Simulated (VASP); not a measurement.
# TiCo4 (P1) in VASP: single point with PBE

Aim: the single point of TiCo4 with PBE.

Program: VASP 6.6.1. These are calculated values, not measurements. Logs are shortened: lines on timing, memory, paths and dates and some standing lists are left out, and cuts for length are marked.

**1. The cell of the first run**

The typed cell holds 15 atoms: a = 7.351 Å, b = 7.351 Å, c = 3.676 Å, α = 90.00°, β = 90.00°, γ = 90.00°.

**2. Single point, PBE, collinear spin, ferromagnetic start**

Input file INCAR:

```
PREC = Accurate
ENCUT = 600
EDIFF = 1E-6
ISMEAR = -1
SIGMA = 0.1
LREAL = F
LASPH = T
NELM = 200
ALGO = Normal
ISIF = 2
LWAVE = F
LCHARG = F
ISPIN = 2
MAGMOM = 2 2 2 3 3 3 3 3 3 3 3 3 3 3 3
LORBIT = 11
LMAXMIX = 4
GGA = PE
NBANDS = 89
GGA_COMPAT = F
```

Input file KPOINTS:

```
Automatic mesh
0
Gamma
  1 1 1
```

Input file POSCAR:

```
TiCo4
1.0
    7.3514450000      0.0000000000      0.0000000000
    0.0000000000      7.3514450000      0.0000000000
    0.0000000000      0.0000000000      3.6757220000
Ti Co
3 12
Direct
    0.0046450000      0.2558423000      0.5111498000
    0.0032988000      0.4987082000      0.9921157000
    0.4940966000      0.2560410000      0.4876871000
    0.2495642000      0.9990085000      0.4960599000
    0.2505089000      0.2442417000      0.0085547000
    0.9958865000      0.7539613000      0.5010246000
    0.2473857000      0.5038278000      0.4960152000
    0.2567087000      0.7479835000      0.9880945000
    0.4997186000      0.9949317000      0.0010338000
    0.7535817000      0.0067246000      0.5085113000
    0.7510668000      0.2435862000      0.0129177000
    0.5013926000      0.5045148000      0.0132195000
    0.5023477000      0.7457925000      0.5024618000
    0.7484835000      0.4933003000      0.4922821000
    0.7556694000      0.7530237000      0.9996194000
```

Potentials or basis: VASP PAW PBE potentials, release 64 (Ti_sv, Co).

The run is started by

```console
cat potpaw_PBE.64/Ti_sv/POTCAR potpaw_PBE.64/Co/POTCAR > POTCAR
mpirun -np 1 vasp_gam > vasp.out
```

OUTCAR:

```text
PREC = Accurate
   ENCUT = 600
   EDIFF = 1E-6
   ISMEAR = -1
   LREAL = F
   LASPH = T
   NELM = 200
   ISIF = 2
   ISPIN = 2
   LORBIT = 11
   GGA = PE

 ion  position               nearest neighbor table
   1  0.005  0.256  0.511-   2 2.51   7 2.55  14 2.57   5 2.57   5 2.59  10 2.60   4 2.61   2 2.61
                            11 2.61  11 2.62
   2  0.003  0.499  0.992-   1 2.51   7 2.56   7 2.58   6 2.60   5 2.61  15 2.61   1 2.61   8 2.61
                            14 2.62  14 2.63  11 2.64   6 2.65
   3  0.494  0.256  0.488-   5 2.51  12 2.53  14 2.56   7 2.57  11 2.57   4 2.61   5 2.62   9 2.62
                            10 2.65  12 2.66   9 2.69  11 2.70
   4  0.250  0.999  0.496-   5 2.54   8 2.58   9 2.59   6 2.59   5 2.61   3 2.61   1 2.61   9 2.61
                             8 2.63  13 2.63
   5  0.251  0.244  0.009-   3 2.51   4 2.54   1 2.57   1 2.59   9 2.59   4 2.61   2 2.61   7 2.62
                             3 2.62  12 2.66   7 2.68
   6  0.996  0.754  0.501-  15 2.55  15 2.55  10 2.57   4 2.59   2 2.60   7 2.61   8 2.62  14 2.64
                             2 2.65   8 2.69
   7  0.247  0.504  0.496-   8 2.55   1 2.55   2 2.56   3 2.57  12 2.58   2 2.58  13 2.58   8 2.59
                             6 2.61   5 2.62  12 2.66   5 2.68
   8  0.257  0.748  0.988-  13 2.54  12 2.54   9 2.55   7 2.55   4 2.58   7 2.59   2 2.61  13 2.61
                             6 2.62   4 2.63   6 2.69
   9  0.500  0.995  0.001-   8 2.55   4 2.59  15 2.59  13 2.59   5 2.59  13 2.60  11 2.60  10 2.60
                             4 2.61   3 2.62  10 2.64   3 2.69
  10  0.754  0.007  0.509-  11 2.52  11 2.54   6 2.57  15 2.60   1 2.60   9 2.60   9 2.64  15 2.64
                             3 2.65  13 2.66
  11  0.751  0.244  0.013-  10 2.52  10 2.54  14 2.54   3 2.57   9 2.60   1 2.61   1 2.62   2 2.64
                            14 2.65  12 2.65   3 2.70
  12  0.501  0.505  0.013-  13 2.53   3 2.53  14 2.53   8 2.54   7 2.58  13 2.58  15 2.61  14 2.64
                            11 2.65   5 2.66   3 2.66   7 2.66
  13  0.502  0.746  0.502-  12 2.53   8 2.54  12 2.58   7 2.58   9 2.59  14 2.59   9 2.60  15 2.61
                             8 2.61  15 2.62   4 2.63  10 2.66
  14  0.748  0.493  0.492-  12 2.53  11 2.54   3 2.56   1 2.57  13 2.59   2 2.62   2 2.63  15 2.63
                            12 2.64   6 2.64  11 2.65  15 2.67
  15  0.756  0.753  1.000-   6 2.55   6 2.55   9 2.59  10 2.60   2 2.61  13 2.61  12 2.61  13 2.62
                            14 2.63  10 2.64  14 2.67

  LATTYP: Found a simple tetragonal cell.
 ALAT       =     7.3514450000
 C/A-ratio  =     0.4999999320

  Lattice vectors:

 A1 = (   7.3514450000,   0.0000000000,   0.0000000000)
[... 298 lines left out ...]
      5     -24.7864      1.00000
      6     -24.7736      1.00000
[... 76 lines left out ...]
     83       9.9006      0.00001
     84      10.1401      0.00000
 [bands above 84 left out]

------------------------ aborting loop because EDIFF is reached ----------------------------------------

  FORCE on cell =-STRESS in cart. coord.  units (eV):
  Direction    XX          YY          ZZ          XY          YZ          ZX
  --------------------------------------------------------------------------------------
  -------------------------------------------------------------------------------------
  Total       -8.7167907     -3.2176504    -44.7655931     -0.1959918      0.6145612     -0.0407844
  in kB      -70.3038518    -25.9514336   -361.0495786     -1.5807395      4.9566427     -0.3289397
  external PRESSURE =    -152.4349546 kB  Pullay stress =       0.0000000 kB

 VOLUME and BASIS-vectors are now :
 -----------------------------------------------------------------------------
  energy-cutoff  :      600.00
  volume of cell :      198.65
      direct lattice vectors                 reciprocal lattice vectors
     7.351445000  0.000000000  0.000000000     0.136027679  0.000000000  0.000000000
     0.000000000  7.351445000  0.000000000     0.000000000  0.136027679  0.000000000
     0.000000000  0.000000000  3.675722000     0.000000000  0.000000000  0.272055395

 POSITION                                       TOTAL-FORCE (eV/Angst)
 -----------------------------------------------------------------------------------
      0.03415      1.88081      1.87884        -0.100965     -1.930247     -0.456288
      0.02425      3.66623      3.64674        -0.237507      1.662395      0.519938
      3.63232      1.88227      1.79260         0.140023     -0.242019      0.395222
      1.83466      7.34416      1.82338        -0.072506     -0.805735      0.022074
      1.84160      1.79553      0.03144         0.117019     -0.147445     -0.110948
      7.32120      5.54271      1.84163         0.029897      0.213739     -0.075475
      1.81864      3.70386      1.82321        -0.425738      0.768507     -0.019419
      1.88718      5.49876      3.63196         0.406764      0.279536      0.135712
      3.67365      7.31419      0.00380         0.014618      0.098434      0.017621
      5.53991      0.04944      1.86915         0.034885     -0.656872     -0.049514
      5.52143      1.79071      0.04748        -0.040335     -0.204359     -0.184055
      3.68596      3.70891      0.04859        -0.022040     -0.245013     -0.234470
      3.69298      5.48265      1.84691         0.063845      0.196159     -0.118761
      5.50244      3.62647      1.80949         0.611932      0.835275      0.116392
      5.55526      5.53581      3.67432        -0.519892      0.177645      0.041973
 -----------------------------------------------------------------------------------
    total drift:                                0.000209      0.000257      0.000290

  FREE ENERGIE OF THE ION-ELECTRON SYSTEM (eV)
  ---------------------------------------------------
  free  energy   TOTEN  =      -114.7371928242 eV

  energy  without entropy=     -114.1032030685  energy(sigma->0) =     -114.42019795

 total charge

# of ion       s       p       d       tot
------------------------------------------
    1        2.277   6.117   1.949  10.343
    2        2.272   6.132   2.002  10.406
    3        2.261   6.124   1.930  10.315
    4        0.494   0.311   7.267   8.072
    5        0.519   0.362   7.346   8.228
    6        0.472   0.312   7.250   8.035
    7        0.505   0.379   7.388   8.272
    8        0.485   0.327   7.255   8.068
    9        0.468   0.363   7.287   8.118
   10        0.495   0.310   7.267   8.072
   11        0.513   0.360   7.328   8.202
   12        0.463   0.364   7.308   8.135
   13        0.455   0.348   7.252   8.055
   14        0.502   0.365   7.378   8.245
   15        0.479   0.316   7.250   8.044
--------------------------------------------------
tot         12.660  22.491  93.458 128.609

 magnetization (x)

# of ion       s       p       d       tot
------------------------------------------
    1       -0.013  -0.020  -0.418  -0.451
    2       -0.016  -0.021  -0.369  -0.406
    3       -0.011  -0.017  -0.346  -0.374
    4        0.006  -0.021   1.702   1.687
    5        0.015  -0.019   1.080   1.076
    6        0.001  -0.021   1.664   1.644
    7        0.003  -0.026   0.940   0.917
    8        0.013  -0.021   1.855   1.847
    9       -0.005  -0.027   1.571   1.539
   10        0.007  -0.022   1.706   1.691
   11        0.015  -0.019   1.198   1.194
   12       -0.005  -0.025   1.579   1.549
   13        0.004  -0.025   1.891   1.871
   14        0.004  -0.025   1.057   1.036
   15        0.014  -0.021   1.867   1.859
--------------------------------------------------
tot          0.032  -0.330  16.978  16.680
```

Wall time 4.3 min (1 thread of Intel Xeon 8481C, shared host); peak memory 0.4 GiB.

What came out:

```
Free energy                                           : -114.7372 eV
Pressure                                              : -15.2 GPa
Largest force                                         : 1.986 eV/Å
Net moment                                            : 16.16 μB per cell
Site moments                                          : Ti -0.45, -0.41, -0.37; Co +1.69, +1.08, +1.64, +0.92, +1.85, +1.54, +1.19, +1.55, +1.87, +1.04, +1.86 (each value once) μB
Valence electrons inside the program's atomic spheres : Ti 10.34, 10.41, 10.31; Co 8.07, 8.23, 8.04, 8.27, 8.12, 8.20, 8.13, 8.05, 8.24 (each value once)
```

Forces in eV/Å, atoms in the order of the input:
```
Ti  -0.101 -1.930 -0.456
Ti  -0.238  1.662  0.520
Ti   0.140 -0.242  0.395
Co  -0.073 -0.806  0.022
Co   0.117 -0.147 -0.111
Co   0.030  0.214 -0.075
Co  -0.426  0.769 -0.019
Co   0.407  0.280  0.136
Co   0.015  0.098  0.018
Co   0.035 -0.657 -0.050
Co  -0.040 -0.204 -0.184
Co  -0.022 -0.245 -0.234
Co   0.064  0.196 -0.119
Co   0.612  0.835  0.116
Co  -0.520  0.178  0.042
```

Levels at points of the mesh, in eV from the Fermi level:
Spin up:
| k point | band 77 | band 78 | band 79 | band 80 | band 81 | band 82 | band 83 | band 84 |
| --- | --- | --- | --- | --- | --- | --- | --- | --- |
| (0.00, 0.00, 0.00) | -0.57 | -0.56 | -0.47 | -0.46 | 0.22 | 0.46 | 0.70 | 1.03 |
Spin down:
| k point | band 59 | band 60 | band 61 | band 62 | band 63 | band 64 | band 65 | band 66 | band 67 | band 68 |
| --- | --- | --- | --- | --- | --- | --- | --- | --- | --- | --- |
| (0.00, 0.00, 0.00) | -0.32 | -0.28 | -0.23 | -0.13 | -0.07 | 0.00 | 0.04 | 0.06 | 0.15 | 0.20 |

Caveat: the k points lie up to 1.71 Å⁻¹ apart, too coarse for converged energies, forces and pressures; forces of over 1 eV/Å act on the atoms, so gaps and moduli don't describe the material at rest.
